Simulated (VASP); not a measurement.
# CsH (Pm-3m) in VASP: elastic constants with LDA

Aim: the elastic constants of CsH with LDA.

Program: VASP 6.6.1. These are calculated values, not measurements. Logs are shortened: lines on timing, memory, paths and dates and some standing lists are left out, and cuts for length are marked.

## (1) The cell of the first run

It takes space group Pm-3m (No. 221, cubic). The conventional cell has a = 3.639 Å, b = 3.639 Å, c = 3.639 Å, α = 90.00°, β = 90.00°, γ = 90.00°. Cs (site symmetry m-3m) has 8 H at 3.15 Å and 6 Cs at 3.64 Å within 4.1 Å. H (site symmetry m-3m) has 8 Cs at 3.15 Å and 6 H at 3.64 Å within 4.1 Å.

## (2) Elastic constants, LDA

INCAR

```
SYSTEM = CsH
ALGO = Normal
EDIFF = 1E-8
ENCUT = 600
IBRION = 6
ISIF = 3
ISMEAR = 0
LASPH = .TRUE.
LCHARG = .FALSE.
LREAL = .FALSE.
LWAVE = .FALSE.
NBANDS = 12
NELM = 60
NFREE = 2
NSW = 1
POTIM = 0.015
PREC = Accurate
SIGMA = 0.01
```

KPOINTS

```
k-points
0
G
  8 8 8
  0 0 0
```

POSCAR

```
CsH
1.0
    3.6385986753      0.0000000000      0.0000000000
    0.0000000000      3.6385986753      0.0000000000
    0.0000000000      0.0000000000      3.6385986753
Cs H
1 1
Direct
    0.0000000000      0.0000000000      0.0000000000
    0.5000000000      0.5000000000      0.5000000000
```

Potentials or basis: VASP PAW LDA potentials, release 64 (Cs_sv, H).

Run with:

```
cat potpaw_LDA.64/Cs_sv/POTCAR potpaw_LDA.64/H/POTCAR > POTCAR
mpirun -np 1 vasp_std > vasp.out
```

OUTCAR:

```text
SYSTEM = CsH
   EDIFF = 1E-8
   ENCUT = 600
   IBRION = 6
   ISIF = 3
   ISMEAR = 0
   LASPH = .TRUE.
   LREAL = .FALSE.
   NELM = 60
   NFREE = 2
   NSW = 1
   POTIM = 0.015
   PREC = Accurate

 ion  position               nearest neighbor table
   1  0.000  0.000  0.000-
   2  0.500  0.500  0.500-

  LATTYP: Found a simple cubic cell.
 ALAT       =     3.6385986753

  Lattice vectors:

 A1 = (   3.6385986753,   0.0000000000,   0.0000000000)
 A2 = (   0.0000000000,   3.6385986753,   0.0000000000)
 A3 = (   0.0000000000,   0.0000000000,   3.6385986753)

Analysis of symmetry for initial positions (statically):
=====================================================================
 Subroutine PRICEL returns:
 Original cell was already a primitive cell.

 Routine SETGRP: Setting up the symmetry group for a
 simple cubic supercell.

 Subroutine GETGRP returns: Found 48 space group operations
 (whereof 48 operations were pure point group operations)
 out of a pool of 48 trial point group operations.

The static configuration has the point symmetry O_h .

Analysis of symmetry for dynamics (positions and initial velocities):
=====================================================================
 Subroutine PRICEL returns:
 Original cell was already a primitive cell.

 Routine SETGRP: Setting up the symmetry group for a
 simple cubic supercell.

 Subroutine GETGRP returns: Found 48 space group operations
 (whereof 48 operations were pure point group operations)
 out of a pool of 48 trial point group operations.

The dynamic configuration has the point symmetry O_h .

 Subroutine INISYM returns: Found 48 space group operations
 (whereof 48 operations are pure point group operations),
 and found     1 'primitive' translations

----------------------------------------------------------------------------------------

                                     Primitive cell

  volume of cell :      48.1729

  direct lattice vectors                    reciprocal lattice vectors
     3.638598675  0.000000000  0.000000000     0.274831079  0.000000000  0.000000000
     0.000000000  3.638598675  0.000000000     0.000000000  0.274831079  0.000000000
     0.000000000  0.000000000  3.638598675     0.000000000  0.000000000  0.274831079

  length of vectors
     3.638598675  3.638598675  3.638598675     0.274831079  0.274831079  0.274831079

  position of ions in fractional coordinates (direct lattice)
     0.000000000  0.000000000  0.000000000
     0.500000000  0.500000000  0.500000000

  ion indices of the primitive-cell ions
   primitive index   ion index
                 1           1
                 2           2

----------------------------------------------------------------------------------------

 KPOINTS: k-points

Automatic generation of k-mesh.
 Grid dimensions read from file:
 generate k-points for:    8    8    8

 Generating k-lattice:

  Cartesian coordinates                     Fractional coordinates (reciprocal lattice)
[... 111 lines left out ...]

------------------------ aborting loop because EDIFF is reached ----------------------------------------

  FORCE on cell =-STRESS in cart. coord.  units (eV):
  Direction    XX          YY          ZZ          XY          YZ          ZX
  --------------------------------------------------------------------------------------
  -------------------------------------------------------------------------------------
  Total        0.0510220      0.0510220      0.0510220      0.0000000      0.0000000      0.0000000
  in kB        1.6969357      1.6969357      1.6969357      0.0000000      0.0000000      0.0000000
  external PRESSURE =       1.6969357 kB  Pullay stress =       0.0000000 kB
[... 89 lines left out ...]
  FREE ENERGIE OF THE ION-ELECTRON SYSTEM (eV)
  ---------------------------------------------------
  free  energy   TOTEN  =        -4.9492906654 eV

  energy  without entropy=       -4.9492906654  energy(sigma->0) =       -4.94929067

[... ionic steps 4 to 14 ...]

--------------------------------------- Ionic step       15  -------------------------------------------

 number of electron      10.0000001 magnetization

------------------------ aborting loop because EDIFF is reached ----------------------------------------
[... 67 lines left out ...]
--------------------------------------- Ionic step       17  -------------------------------------------

 number of electron      10.0000001 magnetization

 Free energy of the ion-electron system (eV)
  ---------------------------------------------------
  ext. energy  EPLUGINS =         0.00000000
  ---------------------------------------------------
  free energy    TOTEN  =        -4.95186761 eV

  energy without entropy =       -4.95186761  energy(sigma->0) =       -4.95186761

 E-fermi :   1.3853     XC(G=0):  -8.7494

 val. band max:        1.2453979240   @ k =   0.5000   0.5000   0.5000
 cond. band min:       3.5992111488   @ k =   0.5000   0.5000   0.5000
 fundamental gap:      2.3538132248
 Fermi energy:         1.3853375041

 k-point     1 :       0.0000    0.0000    0.0000
  band No.  band energies     occupation
      1     -20.5602      2.00000
      2      -6.2948      2.00000
      3      -6.2947      2.00000
      4      -6.2947      2.00000
      5      -0.9488      2.00000
      6       4.3179      0.00000
      7       4.3180      0.00000
      8       9.4771      0.00000
      9      11.5024      0.00000
     10      11.5024      0.00000
     11      11.5025      0.00000
     12      12.3335      0.00000
[... 331 lines left out ...]
 k-point    24 :       0.5000    0.3750    0.1250
  band No.  band energies     occupation
      1     -20.0638      2.00000
      2      -8.0256      2.00000
      3      -7.7139      2.00000
      4      -6.1994      2.00000
      5      -0.0220      2.00000
      6       6.0237      0.00000
      7       6.0908      0.00000
      8       7.1655      0.00000
      9       8.0335      0.00000
     10      10.1025      0.00000
     11      10.5972      0.00000
     12      13.3006      0.00000

 [... further k-points ...]

------------------------ aborting loop because EDIFF is reached ----------------------------------------

  FORCE on cell =-STRESS in cart. coord.  units (eV):
  Direction    XX          YY          ZZ          XY          YZ          ZX
  --------------------------------------------------------------------------------------
  -------------------------------------------------------------------------------------
  Total        0.0513721      0.0514057      0.0514057      0.0000000      0.0000000      0.0000000
  in kB        1.7085806      1.7096991      1.7096991      0.0000000      0.0000000      0.0000000
  external PRESSURE =       1.7093263 kB  Pullay stress =       0.0000000 kB
[... 17 lines left out ...]
  FREE ENERGIE OF THE ION-ELECTRON SYSTEM (eV)
  ---------------------------------------------------
  free  energy   TOTEN  =        -4.9518676078 eV

  energy  without entropy=       -4.9518676078  energy(sigma->0) =       -4.95186761

 INTERNAL STRAIN TENSORS FROM STRAINED CELLS
 ============================================

 INTERNAL STRAIN TENSOR FOR ION    1 for displacements in x,y,z  (eV/Angst):
          X           Y           Z          XY          YZ          ZX
  --------------------------------------------------------------------------------
  x     0.00000     0.00000     0.00000     0.00000     0.00000     0.00000
  y     0.00000     0.00000     0.00000     0.00000     0.00000     0.00000
  z     0.00000     0.00000     0.00000     0.00000     0.00000     0.00000

 INTERNAL STRAIN TENSORS FROM DISPLACED ATOMS
 ============================================

 INTERNAL STRAIN TENSOR FOR ION    1 for displacements in x,y,z  (eV/Angst):
          X           Y           Z          XY          YZ          ZX
  --------------------------------------------------------------------------------
  x     0.00000     0.00000     0.00000     0.00000     0.00000     0.00000
  y     0.00000     0.00000     0.00000     0.00000     0.00000     0.00000
  z     0.00000     0.00000     0.00000     0.00000     0.00000     0.00000

 INTERNAL STRAIN TENSOR FOR ION    2 for displacements in x,y,z  (eV/Angst):
          X           Y           Z          XY          YZ          ZX
  --------------------------------------------------------------------------------
  x     0.00000     0.00000     0.00000     0.00000     0.00000     0.00000
  y     0.00000     0.00000     0.00000     0.00000     0.00000     0.00000
  z     0.00000     0.00000     0.00000     0.00000     0.00000     0.00000

 Eigenvectors and eigenvalues of the dynamical matrix
 ----------------------------------------------------

   1 f  =   12.633452 THz    79.378322 2PiTHz  421.406609 cm-1    52.247737 meV
             X         Y         Z           dx          dy          dz
      0.000000  0.000000  0.000000     0.025020    0.082766   -0.000000
      1.819299  1.819299  1.819299    -0.288280   -0.953634   -0.000000
[... 21 lines left out ...]
   6 f/i=    0.000580 THz     0.003642 2PiTHz    0.019334 cm-1     0.002397 meV
             X         Y         Z           dx          dy          dz
      0.000000  0.000000  0.000000     0.001246   -0.996008    0.022146
      1.819299  1.819299  1.819299     0.000108   -0.086443    0.001922

--------------------------------------------------------------------------------------------------------

 ELASTIC MODULI CONTR FROM IONIC RELAXATION (kBar)
 Direction    XX          YY          ZZ          XY          YZ          ZX
 --------------------------------------------------------------------------------
 XX           0.0000      0.0000      0.0000      0.0000      0.0000      0.0000
 YY           0.0000      0.0000      0.0000      0.0000      0.0000      0.0000
 ZZ           0.0000      0.0000      0.0000      0.0000      0.0000      0.0000
 XY           0.0000      0.0000      0.0000      0.0000      0.0000      0.0000
 YZ           0.0000      0.0000      0.0000      0.0000      0.0000      0.0000
 ZX           0.0000      0.0000      0.0000      0.0000      0.0000      0.0000
 --------------------------------------------------------------------------------

 TOTAL ELASTIC MODULI (kBar)
 Direction    XX          YY          ZZ          XY          YZ          ZX
 --------------------------------------------------------------------------------
 XX         534.6338     28.5428     28.5428     -0.0000      0.0000     -0.0000
 YY          28.5428    534.6338     28.5428     -0.0000      0.0000      0.0000
 ZZ          28.5428     28.5428    534.6338      0.0000     -0.0000     -0.0000
 XY          -0.0000     -0.0000      0.0000    105.3647      0.0000      0.0000
 YZ           0.0000      0.0000     -0.0000      0.0000    105.3647      0.0000
 ZX          -0.0000      0.0000     -0.0000      0.0000      0.0000    105.3647
 --------------------------------------------------------------------------------
```

It took 11 min on 1 thread of Intel Xeon Platinum 8259CL at 2.50GHz (Skylake/Cascade Lake), shared host; peak memory 0.33 GiB.

Results:

```
Elastic constants C11, C12, C44 : 54, 3, 11 GPa
Voigt bulk modulus              : 20 GPa
Highest phonon frequency at Γ   : 421 cm⁻¹
```

Phonon frequencies in cm⁻¹ (negative: imaginary):
```
              q point        frequencies
(0.000, 0.000, 0.000)  0 0 0 421 421 421
```

Elastic tensor in Voigt notation (GPa, in the Cartesian axes of the cell as first typed):
```
54  3  3  0  0  0
 3 54  3  0  0  0
 3  3 54  0  0  0
 0  0  0 11  0  0
 0  0  0  0 11  0
 0  0  0  0  0 11
```

Clamped-ion elastic tensor (GPa):
```
54  3  3  0  0  0
 3 54  3  0  0  0
 3  3 54  0  0  0
 0  0  0 11  0  0
 0  0  0  0 11  0
 0  0  0  0  0 11
```

Pressure term: the cell is under a pressure of 0.17 GPa, the mean of the first three numbers on OUTCAR's first "in kB" line. By the convention of its IBRION = 6 tables, VASP leaves the pressure out of the nine constants of the upper-left block (C11, C12, …, C33). The slopes of stress against strain, which give the moduli and decide stability, include it. So 0.17 GPa was added to those nine, and the others, such as C44, are unchanged. That makes C11 54 GPa in place of 53. The table in the OUTCAR excerpt is as VASP printed it.

Caveat: spin-orbit coupling is left out, which moves the levels of the heavy elements.
